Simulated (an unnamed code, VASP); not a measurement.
YN: VASP beside the unnamed code

The input INCAR:

```
PREC = Accurate
ENCUT = 600
EDIFF = 1E-6
ISMEAR = -1
SIGMA = 0.02
LREAL = False
LASPH = True
NELM = 120
ALGO = Normal
ISIF = 2
LWAVE = False
LCHARG = True
GGA = PE
LELF = True
LVHAR = True
NBANDS = 15
GGA_COMPAT = False
```

Contents of KPOINTS:

```
regular mesh
0
Gamma
  8 8 8
```

POSCAR

```
YN
1.0
    0.0000000000      2.6337218740      2.6337218740
    2.6337218740      0.0000000000      2.6337218740
    2.6337218740      2.6337218740      0.0000000000
Y N
1 1
Direct
    0.0000000000      0.0000000000      0.0000000000
    0.2500000000      0.2500000000      0.2500000000
```

Input for the unnamed code:

```yaml
crystal:
  lattice:
    - [0.0, 2.633721874, 2.633721874]
    - [2.633721874, 0.0, 2.633721874]
    - [2.633721874, 2.633721874, 0.0]
  atoms:
    - { symbol: "Y", position: [0.0, 0.0, 0.0] }
    - { symbol: "N", position: [0.25, 0.25, 0.25] }
kpoints:
  mp_grid: { grid: [8, 8, 8] }
  band_path:
    path:
      - [0.0, 0.0, 0.0]
      - [-0.5, -0.5, 0.0]
      - [-0.375, -0.375, 0.25]
      - [-0.375, 0.0, 0.375]
      - [0.0, 0.0, 0.5]
      - [-0.5, -0.25, 0.25]
    npoints: 1
hamiltonian:
  xc: pbe
scf:
  occupations: { method: fermi_dirac, width: 0.02 }
  n_extra_bands: 4
output:
  forces: true
  stress: true
  eigenvalues: true
```

Alike in both runs: task single point; functional PBE; k mesh 8 × 8 × 8; occupations fermi-dirac, width 0.02 eV; no spin polarisation.

|  | VASP | unnamed code |
| --- | --- | --- |
| version | VASP 6.6.1 | unnamed code |
| potentials or method | VASP PAW PBE potentials, release 64 (Y_sv, N) | plane waves, PAW |
| plane-wave cutoff (eV) | 600 | 420 |
| valence electrons in the cell | 16 | 16 |

```tsv
	VASP	unnamed code	unnamed code less VASP
gap on the k mesh at the Fermi level (eV)	2.06	2.07	+0.015
pressure (GPa)	0.5	0.7	+0.24
```
